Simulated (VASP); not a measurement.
# AgI (F-43m) in VASP: a series of runs, part 2 of 2

VASP 6.6.1.

### Step 5. Single point, r2SCAN+D4

Contents of POSCAR:

```
AgI
1.0
    0.0000000000      3.2820957782      3.2820957782
    3.2820957782      0.0000000000      3.2820957782
    3.2820957782      3.2820957782      0.0000000000
Ag I
1 1
Direct
    0.0000000000      0.0000000000      0.0000000000
    0.7500000000      0.7500000000      0.7500000000
```

Contents of INCAR.step1:

```
PREC = Accurate
ENCUT = 550
ISMEAR = 0
SIGMA = 0.1
LREAL = F
LASPH = T
NELM = 120
NBANDS = 16
GGA = PE
ALGO = Normal
EDIFF = 1E-5
LWAVE = T
LCHARG = F
GGA_COMPAT = F
```

Contents of INCAR.step2:

```
PREC = Accurate
ENCUT = 550
EDIFF = 1E-6
ISMEAR = 0
SIGMA = 0.1
LREAL = F
LASPH = T
NELM = 120
ALGO = Normal
ISIF = 2
LWAVE = F
LCHARG = F
METAGGA = R2SCAN
LMIXTAU = T
IVDW = 13
VDW_S6 = 1.0
VDW_S8 = 0.6018749
VDW_A1 = 0.51559235
VDW_A2 = 5.77342911
NBANDS = 16
ISTART = 1
GGA_COMPAT = F
```

Contents of KPOINTS:

```
Automatic mesh
0
Gamma
  4 4 4
```

Potentials or basis: VASP PAW PBE potentials, release 64 (Ag, I).

On the command line:

```
$ cat potpaw_PBE.64/Ag/POTCAR potpaw_PBE.64/I/POTCAR > POTCAR
$ cp INCAR.step1 INCAR
$ mpirun -np 1 vasp_std > vasp.out
$ cp INCAR.step2 INCAR
$ mpirun -np 1 vasp_std > vasp.out
```

OUTCAR:

```text
PREC = Accurate
   ENCUT = 550
   EDIFF = 1E-6
   ISMEAR = 0
   LREAL = F
   LASPH = T
   NELM = 120
   ISIF = 2
   METAGGA = R2SCAN
   IVDW = 13
   ISTART = 1

 ion  position               nearest neighbor table
   1  0.000  0.000  0.000-   2 2.84   2 2.84   2 2.84   2 2.84
   2  0.750  0.750  0.750-   1 2.84   1 2.84   1 2.84   1 2.84

  LATTYP: Found a face centered cubic cell.
 ALAT       =     6.5641915564

  Lattice vectors:

 A1 = (   0.0000000000,   3.2820957782,   3.2820957782)
 A2 = (   3.2820957782,   0.0000000000,   3.2820957782)
 A3 = (   3.2820957782,   3.2820957782,   0.0000000000)

Analysis of symmetry for initial positions (statically):
=====================================================================
 Subroutine PRICEL returns:
 Original cell was already a primitive cell.

 Routine SETGRP: Setting up the symmetry group for a
 face centered cubic supercell.

 Subroutine GETGRP returns: Found 24 space group operations
 (whereof 24 operations were pure point group operations)
 out of a pool of 48 trial point group operations.

The static configuration has the point symmetry T_d .

Analysis of symmetry for dynamics (positions and initial velocities):
=====================================================================
 Subroutine PRICEL returns:
 Original cell was already a primitive cell.

 Routine SETGRP: Setting up the symmetry group for a
 face centered cubic supercell.

 Subroutine GETGRP returns: Found 24 space group operations
 (whereof 24 operations were pure point group operations)
 out of a pool of 48 trial point group operations.

The dynamic configuration has the point symmetry T_d .

 Subroutine INISYM returns: Found 24 space group operations
 (whereof 24 operations are pure point group operations),
 and found     1 'primitive' translations

----------------------------------------------------------------------------------------

[... 92 lines left out ...]
   IALGO  =     38    algorithm
   IMIX   =      4    mixing-type and parameters
     AMIX     =   0.40;   BMIX     =  1.00
     AMIX_MAG =   1.60;   BMIX_MAG =  1.00
  volume/ion in A,a.u.               =      35.36       238.59
  Fermi-wavevector in a.u.,A,eV,Ry     =   1.037539  1.960664 14.646496  1.076487
  Thomas-Fermi vector in A             =   2.171981
   LORBIT       =      0    0 simple, 1 ext, 2 COOP (PROOUT), +10 PAW based schemes
   METAGGA = R2SCAN    functional components
   LHFCALC =     F    Hartree Fock is set to
   AEXX    =    0.0000 exact exchange contribution
   IVDW    =    13    specifies the selected vdW correction
   LEPSILON=     F    determine dielectric tensor
   LRPA    =     F    only Hartree local field effects (RPA)
 non-spin polarized calculation
 Gauss-broadening in eV      SIGMA  =   0.10
  energy-cutoff  :      550.00
  volume of cell :       70.71
 maximum number of plane-waves:      2120
   NGX = 17   NGY = 17   NGZ = 17

 number of electron      18.0000001 magnetization

 Free energy of the ion-electron system (eV)
  ---------------------------------------------------
  ext. energy  EPLUGINS =         0.00000000
  ---------------------------------------------------
  free energy    TOTEN  =       -46.51182106 eV

  energy without entropy =      -46.51182106  energy(sigma->0) =      -46.51182106

 E-fermi :   3.0334     XC(G=0):  -8.7854

 val. band max:        2.5276086232   @ k =   0.0000   0.0000   0.0000
 cond. band min:       4.3152744312   @ k =   0.0000   0.0000   0.0000
 fundamental gap:      1.7876658080
 Fermi energy:         3.0333902661

 k-point     1 :       0.0000    0.0000    0.0000
  band No.  band energies     occupation
      1     -10.4964      2.00000
      2      -1.6139      2.00000
      3      -1.6139      2.00000
      4      -1.6139      2.00000
      5      -0.4379      2.00000
      6      -0.4379      2.00000
[... 129 lines left out ...]
      3      -1.2918      2.00000
      4      -1.1120      2.00000
      5      -0.5010      2.00000
      6      -0.2080      2.00000
[... 8 lines left out ...]
     15      14.6495      0.00000
     16      14.6826      0.00000

------------------------ aborting loop because EDIFF is reached ----------------------------------------

  DFT-D4 for vdW energy calculation

  Edisp (eV):   -0.24690

  FORCE on cell =-STRESS in cart. coord.  units (eV):
  Direction    XX          YY          ZZ          XY          YZ          ZX
  --------------------------------------------------------------------------------------
  -------------------------------------------------------------------------------------
  Total      -0.15881    -0.15881    -0.15881    -0.00000     0.00000    -0.00000
  in kB      -3.59834    -3.59834    -3.59834    -0.00000     0.00000    -0.00000
  external pressure =       -3.60 kB  Pullay stress =        0.00 kB

 VOLUME and BASIS-vectors are now :
 -----------------------------------------------------------------------------
  energy-cutoff  :      550.00
  volume of cell :       70.71
      direct lattice vectors                 reciprocal lattice vectors
     0.000000000  3.282095778  3.282095778    -0.152341685  0.152341685  0.152341685
     3.282095778  0.000000000  3.282095778     0.152341685 -0.152341685  0.152341685
     3.282095778  3.282095778  0.000000000     0.152341685  0.152341685 -0.152341685

 POSITION                                       TOTAL-FORCE (eV/Angst)
 -----------------------------------------------------------------------------------
      0.00000      0.00000      0.00000         0.000000      0.000000      0.000000
      4.92314      4.92314      4.92314        -0.000000     -0.000000     -0.000000
 -----------------------------------------------------------------------------------
    total drift:                                0.000000      0.000000      0.000000

  FREE ENERGIE OF THE ION-ELECTRON SYSTEM (eV)
  ---------------------------------------------------
  free  energy   TOTEN  =       -46.7587236342 eV

  energy  without entropy=      -46.7587236342  energy(sigma->0) =      -46.75872363
```

OSZICAR.step1:

```text
N       E                     dE             d eps       ncg     rms          rms(c)
DAV:   1     0.861917436584E+02    0.86192E+02   -0.78178E+03   264   0.971E+02
DAV:   2    -0.171887012680E+01   -0.87911E+02   -0.82234E+02   328   0.197E+02
DAV:   3    -0.480691730444E+01   -0.30880E+01   -0.30831E+01   344   0.369E+01
DAV:   4    -0.485542758009E+01   -0.48510E-01   -0.48508E-01   368   0.431E+00
DAV:   5    -0.485563696926E+01   -0.20939E-03   -0.20939E-03   344   0.244E-01    0.476E+00
DAV:   6    -0.477015133635E+01    0.85486E-01   -0.23457E-01   280   0.670E+00    0.363E+00
DAV:   7    -0.476941939903E+01    0.73194E-03   -0.44839E-02   264   0.123E+00    0.158E+00
DAV:   8    -0.476981759614E+01   -0.39820E-03   -0.27794E-03   304   0.460E-01    0.264E-01
DAV:   9    -0.477004792314E+01   -0.23033E-03   -0.43641E-04   288   0.239E-01    0.595E-02
DAV:  10    -0.477009209999E+01   -0.44177E-04   -0.29144E-05   304   0.561E-02    0.219E-02
DAV:  11    -0.477013342854E+01   -0.41329E-04   -0.56187E-05   288   0.523E-02    0.160E-02
DAV:  12    -0.477013278327E+01    0.64527E-06   -0.24692E-06   248   0.155E-02
   1 F= -.47701328E+01 E0= -.47701328E+01  d E =-.323681E-13
```

Wall time 56 s (1 thread of AMD EPYC 7R13 (Zen 3), shared host); peak memory 0.19 GiB.

Results:

```yaml
Free_energy: -46.7587 eV
Pressure: -0.4 GPa
Band_gap_on_the_k_mesh: 1.79 eV
Dispersion_energy_per_atom: -0.123 eV
```

Caveat: the PAW data sets were made with another functional, which shifts forces and pressure a little; spin-orbit coupling is left out, which moves the levels of the heavy elements.

### Step 6. Single point, r2SCAN

POSCAR is that of step 5.

Contents of INCAR.step1:

```
  PREC = Accurate
  ENCUT = 550
  ISMEAR = 0
  SIGMA = 0.1
  LREAL = False
  LASPH = True
  NELM = 120
  NBANDS = 16
  GGA = PE
  ALGO = Normal
  EDIFF = 1E-5
  LWAVE = True
  LCHARG = False
  GGA_COMPAT = False
```

Contents of INCAR.step2:

```
  PREC = Accurate
  ENCUT = 550
  EDIFF = 1E-6
  ISMEAR = 0
  SIGMA = 0.1
  LREAL = False
  LASPH = True
  NELM = 120
  ALGO = Normal
  ISIF = 2
  LWAVE = False
  LCHARG = True
  METAGGA = R2SCAN
  LMIXTAU = True
  LELF = True
  LVHAR = True
  NBANDS = 16
  ISTART = 1
  GGA_COMPAT = False
```

KPOINTS is that of step 5.

Potentials or basis: VASP PAW PBE potentials, release 64 (Ag, I).

On the command line:

```
$ cat potpaw_PBE.64/Ag/POTCAR potpaw_PBE.64/I/POTCAR > POTCAR
$ cp INCAR.step1 INCAR
$ mpirun -np 1 vasp_std > vasp.out
$ cp INCAR.step2 INCAR
$ mpirun -np 1 vasp_std > vasp.out
```

Wall time 55 s (1 thread of AMD EPYC 7R13 (Zen 3), shared host); peak memory 0.19 GiB.

Results (log left out):

- Free energy: -46.5118 eV
- Pressure: 0.2 GPa
- Band gap on the k mesh: 1.79 eV

Levels at points of the mesh, in eV from the valence-band top:
| k point | band 5 | band 6 | band 7 | band 8 | band 9 | band 10 | band 11 | band 12 | band 13 | band 14 |
| --- | --- | --- | --- | --- | --- | --- | --- | --- | --- | --- |
| (0.00, 0.00, 0.00) | -2.97 | -2.97 | 0.00 | 0.00 | 0.00 | 1.79 | 6.29 | 6.29 | 6.29 | 9.33 |
| (0.50, 0.00, 0.00) | -2.94 | -2.94 | -2.83 | -0.69 | -0.69 | 3.22 | 6.70 | 6.70 | 7.46 | 9.60 |
| (0.50, 0.50, 0.00) | -2.88 | -2.85 | -2.48 | -1.72 | -1.72 | 3.96 | 4.22 | 8.87 | 10.20 | 10.20 |

Caveat: the PAW data sets were made with another functional, which shifts forces and pressure a little; spin-orbit coupling is left out, which moves the levels of the heavy elements.

### Step 7. The runs side by side

```tsv
level	spin	k mesh	cutoff (eV)	smearing	gap on the mesh (eV)	pressure (GPa)
PBE	collinear, zero start	4 × 4 × 4	500	gaussian 0.1 eV	1.34	0.9
PBEsol	off	6 × 6 × 6	500	fermi-dirac 0.0861733 eV	1.21	-1.6
r2SCAN+D4	off	4 × 4 × 4	550	gaussian 0.1 eV	1.79	-0.4
r2SCAN	off	4 × 4 × 4	550	gaussian 0.1 eV	1.79	0.2
```

Alike in all rows: task single point; potentials or basis VASP PAW PBE potentials, release 64 (Ag, I); cell as given.

On the cell as given the gap runs from 1.21 eV (PBEsol) to 1.79 eV (r2SCAN+D4); the meshes differ, which moves gaps too. The pressure there spans -1.6 GPa (PBEsol) to 0.9 GPa (PBE); a positive pressure means that this level wants a larger cell, a negative one a smaller.

Caveats: spin-orbit coupling is left out, which moves the levels of the heavy elements; the PAW data sets were made with another functional, which shifts forces and pressure a little (at least some runs).

Absolute energies hang on the potentials; compare differences alone.
